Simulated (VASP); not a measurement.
# C (Fmmm) in VASP: a series of runs, part 2 of 2

VASP 6.6.1. The steps go on from the part before.

## (3) Single point, PBE+D3(BJ) (10.01 Å³/atom)

INCAR reads:

```
SYSTEM = C
PREC = Accurate ; ENCUT = 520
EDIFF = 1E-7 ; ISMEAR = 0
SIGMA = 0.03 ; LREAL = .FALSE.
LASPH = .TRUE. ; NELM = 100
ALGO = Normal ; ISIF = 2
LWAVE = .FALSE. ; LCHARG = .FALSE.
GGA = PE ; IVDW = 12
NBANDS = 11
```

KPOINTS reads:

```
Automatic mesh
0
G
  18 18 18
  0 0 0
```

POSCAR reads:

```
C
1.0
    0.0000000000      2.4273129861      3.3717751301
    1.2233098103      0.0000000000      3.3717751301
    1.2233098103      2.4273129861      0.0000000000
C
2
Direct
    0.1666966007      0.8333033993      0.1666966007
    0.8333033993      0.1666966007      0.8333033993
```

Potentials or basis: VASP PAW PBE potentials, release 64 (C).

The run is started by

```console
> cat potpaw_PBE.64/C/POTCAR > POTCAR
> mpirun -np 1 vasp_std > vasp.out
```

OUTCAR:

```text
SYSTEM = C
   PREC = Accurate
   ENCUT = 520
   EDIFF = 1E-7
   ISMEAR = 0
   LREAL = .FALSE.
   LASPH = .TRUE.
   NELM = 100
   ISIF = 2
   GGA = PE
   IVDW = 12
 IVDW          = 12

 ion  position               nearest neighbor table
   1  0.167  0.833  0.167-   2 1.47   2 1.47   2 1.62
   2  0.833  0.167  0.833-   1 1.47   1 1.47   1 1.62

  LATTYP: Found a face centered orthorhombic cell.
 ALAT       =     2.4466196206
 B/A-ratio  =     1.9842177065
 C/A-ratio  =     2.7562724518

  Lattice vectors:

 A1 = (   0.0000000000,   2.4273129861,   3.3717751301)
 A2 = (   1.2233098103,   0.0000000000,   3.3717751301)
 A3 = (   1.2233098103,   2.4273129861,   0.0000000000)

Analysis of symmetry for initial positions (statically):
=====================================================================
 Subroutine PRICEL returns:
 Original cell was already a primitive cell.

 Routine SETGRP: Setting up the symmetry group for a
 face centered orthorhombic supercell.

 Subroutine GETGRP returns: Found  8 space group operations
 (whereof  8 operations were pure point group operations)
 out of a pool of  8 trial point group operations.

The static configuration has the point symmetry D_2h.

Analysis of symmetry for dynamics (positions and initial velocities):
=====================================================================
 Subroutine PRICEL returns:
 Original cell was already a primitive cell.

 Routine SETGRP: Setting up the symmetry group for a
 face centered orthorhombic supercell.

 Subroutine GETGRP returns: Found  8 space group operations
 (whereof  8 operations were pure point group operations)
 out of a pool of  8 trial point group operations.

The dynamic configuration has the point symmetry D_2h.

 Subroutine INISYM returns: Found  8 space group operations
 (whereof  8 operations are pure point group operations),
 and found     1 'primitive' translations

----------------------------------------------------------------------------------------

                                     Primitive cell

  volume of cell :      20.0240

  direct lattice vectors                    reciprocal lattice vectors
     0.000000000  2.427312986  3.371775130    -0.408727205  0.205989093  0.148289842
     1.223309810  0.000000000  3.371775130     0.408727205 -0.205989093  0.148289842
     1.223309810  2.427312986  0.000000000     0.408727205  0.205989093 -0.148289842

  length of vectors
     4.154601769  3.586830693  2.718149228     0.481122970  0.481122970  0.481122970

  position of ions in fractional coordinates (direct lattice)
     0.166696601  0.833303399  0.166696601
     0.833303399  0.166696601  0.833303399

  ion indices of the primitive-cell ions
   primitive index   ion index
                 1           1
                 2           2

----------------------------------------------------------------------------------------

 KPOINTS: Automatic mesh

Automatic generation of k-mesh.
 Grid dimensions read from file:
 generate k-points for:   18   18   18

 Generating k-lattice:
[... 21 lines left out ...]
  0.111111 -0.000000 -0.000000      8.000000
  0.166667  0.000000  0.000000      8.000000
  0.222222 -0.000000  0.000000      8.000000
  0.277778 -0.000000 -0.000000      8.000000
[... 16 lines left out ...]
 -0.277778  0.055556  0.000000      8.000000
 -0.222222  0.055556  0.000000      8.000000
 [... further k-points ...]
   k-points           NKPTS =    865   k-points in BZ     NKDIM =    865   number of bands    NBANDS=     11
   number of dos      NEDOS =    301   number of ions     NIONS =      2
   total plane-waves  NPLWV =  17920
   dimension x,y,z NGX =    32 NGY =   28 NGZ =   20
   dimension x,y,z NGXF=    64 NGYF=   56 NGZF=   40
   ions per type =               2
   NGX,Y,Z   is equivalent  to a cutoff of  12.80, 12.98, 12.23 a.u.
   NGXF,Y,Z  is equivalent  to a cutoff of  25.61, 25.96, 24.46 a.u.
 SYSTEM =  C
   PREC   = accura    normal or accurate (medium, high low for compatibility)
   ISTART =      0    job   : 0-new  1-cont  2-samecut
   ICHARG =      2    charge: 1-file 2-atom 10-const
   ISPIN  =      1    spin polarized calculation?
   LNONCOLLINEAR =      F non collinear calculations
   LSORBIT =      F    spin-orbit coupling
   LASPH  =      T    aspherical Exc in radial PAW
   ENCUT  =  520.0 eV  38.22 Ry    6.18 a.u.   7.72  6.67  5.05*2*pi/ulx,y,z
   NELM   =    100;   NELMIN=  2; NELMDL= -5     # of ELM steps
   EDIFF  = 0.1E-06   stopping-criterion for ELM
   LREAL  =      F    real-space projection
   EDIFFG = 0.1E-05   stopping-criterion for IOM
   NSW    =      0    number of steps for IOM
   IBRION =     -1    ionic relax: 0-MD 1-quasi-New 2-CG
   NFREE  =      0    steps in history (QN), initial steepest desc. (CG)
   ISIF   =      2    stress and relaxation
   ISYM   =      2    0-nonsym 1-usesym 2-fastsym
   POTIM  = 0.5000    time-step for ionic-motion
   TEBEG  =    0.0;   TEEND  =   0.0 temperature during run
   PSTRESS=    0.0 pullay stress
   NELECT =       8.0000    total number of electrons
   NUPDOWN=      -1.0000    fix difference up-down
   EMIN   =  10.00;   EMAX   =-10.00  energy-range for DOS
   EFERMI =   0.00;   METHOD = LEGACY
   ISMEAR =     0;   SIGMA  =   0.03  broadening in eV -4-tet -1-fermi 0-gaus
   EFERMI_NEDOS =   21; number of points for ismear=-14 and -15
   IALGO  =     38    algorithm
   IMIX   =      4    mixing-type and parameters
     AMIX     =   0.40;   BMIX     =  1.00
     AMIX_MAG =   1.60;   BMIX_MAG =  1.00
  volume/ion in A,a.u.               =      10.01        67.56
  Fermi-wavevector in a.u.,A,eV,Ry     =   1.205742  2.278523 19.780352  1.453815
  Thomas-Fermi vector in A             =   2.341430
   LORBIT       =      0    0 simple, 1 ext, 2 COOP (PROOUT), +10 PAW based schemes
   GGA     = PE    functional components
   LHFCALC =     F    Hartree Fock is set to
   AEXX    =    0.0000 exact exchange contribution
   IVDW    =    12    specifies the selected vdW correction
   LEPSILON=     F    determine dielectric tensor
   LRPA    =     F    only Hartree local field effects (RPA)
 non-spin polarized calculation
 Gauss-broadening in eV      SIGMA  =   0.03
  energy-cutoff  :      520.00
  volume of cell :       20.02
 maximum number of plane-waves:       558
   NGX = 15   NGY = 13   NGZ = 11

 number of electron       8.0000000 magnetization

 Free energy of the ion-electron system (eV)
  ---------------------------------------------------
  ext. energy  EPLUGINS =         0.00000000
  ---------------------------------------------------
  free energy    TOTEN  =       -17.59739815 eV

  energy without entropy =      -17.59739815  energy(sigma->0) =      -17.59739815

 E-fermi :   3.7857     XC(G=0):  -9.9172

 val. band max:        3.6608877250   @ k =   0.5000  -0.1667   0.3333
 cond. band min:       3.9812918322   @ k =  -0.2222   0.1111   0.2778
 fundamental gap:      0.3204041072
 Fermi energy:         3.7856662953

 k-point     1 :       0.0000    0.0000    0.0000
  band No.  band energies     occupation
      1     -14.6953      2.00000
      2      -1.7768      2.00000
      3       0.1579      2.00000
      4       1.0656      2.00000
      5       7.9778      0.00000
      6       8.5549      0.00000
      7      12.2629      0.00000
      8      12.9203      0.00000
      9      14.3299      0.00000
     10      24.3220      0.00000
     11      27.5087      0.00000
[... 309 lines left out ...]
 k-point    24 :      -0.2222    0.0556    0.0000
  band No.  band energies     occupation
      1     -12.9203      2.00000
      2      -3.7098      2.00000
      3      -1.7561      2.00000
      4      -0.0613      2.00000
      5       8.6488      0.00000
      6       8.9891      0.00000
      7      10.9768      0.00000
      8      14.2384      0.00000
      9      19.1958      0.00000
     10      20.7785      0.00000
     11      24.2391      0.00000

 [... further k-points ...]

------------------------ aborting loop because EDIFF is reached ----------------------------------------

 Edisp (eV)   -0.28824

 E8    (eV) :    -0.0818

  FORCE on cell =-STRESS in cart. coord.  units (eV):
  Direction    XX          YY          ZZ          XY          YZ          ZX
  --------------------------------------------------------------------------------------
  -------------------------------------------------------------------------------------
  Total      -0.98110   -12.32253     0.13653     0.00000     0.00000     0.00000
  in kB     -78.50039  -985.96098    10.92377     0.00000     0.00000     0.00000
  external pressure =     -351.18 kB  Pullay stress =        0.00 kB

 VOLUME and BASIS-vectors are now :
 -----------------------------------------------------------------------------
  energy-cutoff  :      520.00
  volume of cell :       20.02
      direct lattice vectors                 reciprocal lattice vectors
     0.000000000  2.427312986  3.371775130    -0.408727205  0.205989093  0.148289842
     1.223309810  0.000000000  3.371775130     0.408727205 -0.205989093  0.148289842
     1.223309810  2.427312986  0.000000000     0.408727205  0.205989093 -0.148289842

 POSITION                                       TOTAL-FORCE (eV/Angst)
 -----------------------------------------------------------------------------------
      1.22331      0.80925      3.37178         0.000000      0.640796      0.000000
      1.22331      4.04538      3.37178         0.000000     -0.640796      0.000000
 -----------------------------------------------------------------------------------
    total drift:                                0.000000     -0.000000      0.000000

  FREE ENERGIE OF THE ION-ELECTRON SYSTEM (eV)
  ---------------------------------------------------
  free  energy   TOTEN  =       -17.8856356333 eV

  energy  without entropy=      -17.8856356333  energy(sigma->0) =      -17.88563563
```

stdout:

```text
POSCAR found type information on POSCAR C
 POSCAR found :  1 types and       2 ions
 scaLAPACK will be used
 LDA part: xc-table for (Slater+PW92), standard interpolation
 POSCAR, INCAR and KPOINTS ok, starting setup
 FFT: planning ... GRIDC
 FFT: planning ... GRID_SOFT
 FFT: planning ... GRID
 WAVECAR not read
 entering main loop
```

Run time: 1.9 min. Hardware: 1 thread of Oxide Virtual Turin-like, shared host; peak memory 0.24 GiB.

Results:

| Property | Result |
| --- | --- |
| Free energy | -17.8856 eV |
| Pressure | -35.1 GPa |
| Largest force | 0.641 eV/Å |
| Dispersion energy per atom | -0.144 eV |

Forces on the atoms (eV/Å):
```
C    0.000  0.641  0.000
C    0.000 -0.641  0.000
```

Caveat: the stress differs along the axes, from -99 to 1 GPa.

## (4) Single point, PBE+D3(BJ) (10.01 Å³/atom)

INCAR reads:

```
ALGO = Normal ; EDIFF = 1E-6
ENCUT = 520 ; GGA = PE
ISIF = 2 ; ISMEAR = 0
IVDW = 12 ; LASPH = True
LCHARG = True ; LELF = True
LREAL = False ; LVHAR = True
LWAVE = False ; NBANDS = 11
NELM = 80 ; PREC = Accurate
SIGMA = 0.03
```

KPOINTS reads:

```
k-points
0
Gamma
  18 18 18
```

POSCAR reads:

```
C
1.0
    0.0000000000      2.0234661700      3.6929507748
    1.3398351721      0.0000000000      3.6929507748
    1.3398351721      2.0234661700      0.0000000000
C
2
Direct
    0.1666966007      0.8333033993      0.1666966007
    0.8333033993      0.1666966007      0.8333033993
```

The run is started by

```console
> cat potpaw_PBE.64/C/POTCAR > POTCAR
> mpirun -np 1 vasp_std > vasp.out
```

It took 1.8 min on 1 thread of Oxide Virtual Turin-like, shared host; peak memory 0.24 GiB.

It converged, with:

* Free energy: -18.2481 eV
* Pressure: -6.4 GPa
* Largest force: 1.657 eV/Å
* Dispersion energy per atom: -0.137 eV

Forces on the atoms (eV/Å):
```
C    0.000  1.657  0.000
C    0.000 -1.657  0.000
```

Stress tensor (GPa, compression positive):
```
-61.19   0.00   0.00
  0.00  43.61   0.00
  0.00   0.00  -1.62
```

Caveat: the stress differs along the axes, from -61 to 44 GPa; forces of over 1 eV/Å act on the atoms, so gaps and moduli don't describe the material at rest.

## (5) Summary

```tsv
cell	pressure (GPa)	largest force (eV/Å)
a = 4.178, b = 3.811, c = 2.512 Å, angles 79.8, 63.9, 36.3°, 2 atoms	-20.7	0.23
a = 4.155, b = 3.587, c = 2.718 Å, angles 81.2, 58.6, 40.3°, 2 atoms	-35.1	0.64
a = 4.211, b = 3.928, c = 2.427 Å, angles 79.1, 66.4, 34.5°, 2 atoms	-6.4	1.66
```

Alike in all rows: task single point; level PBE+D3(BJ); potentials or basis VASP PAW PBE potentials, release 64 (C); no spin polarisation; k mesh 18 × 18 × 18; cutoff (eV) 520; smearing gaussian 0.03 eV.

Caveats: the stress differs along the axes, from -47 to -1 GPa (at least some runs); the stress differs along the axes, from -99 to 1 GPa (at least some runs); the stress differs along the axes, from -61 to 44 GPa (at least some runs); forces of over 1 eV/Å act on the atoms, so gaps and moduli don't describe the material at rest (at least some runs).

Total energies depend on the potentials used, so only differences within one code and one set of settings carry meaning.
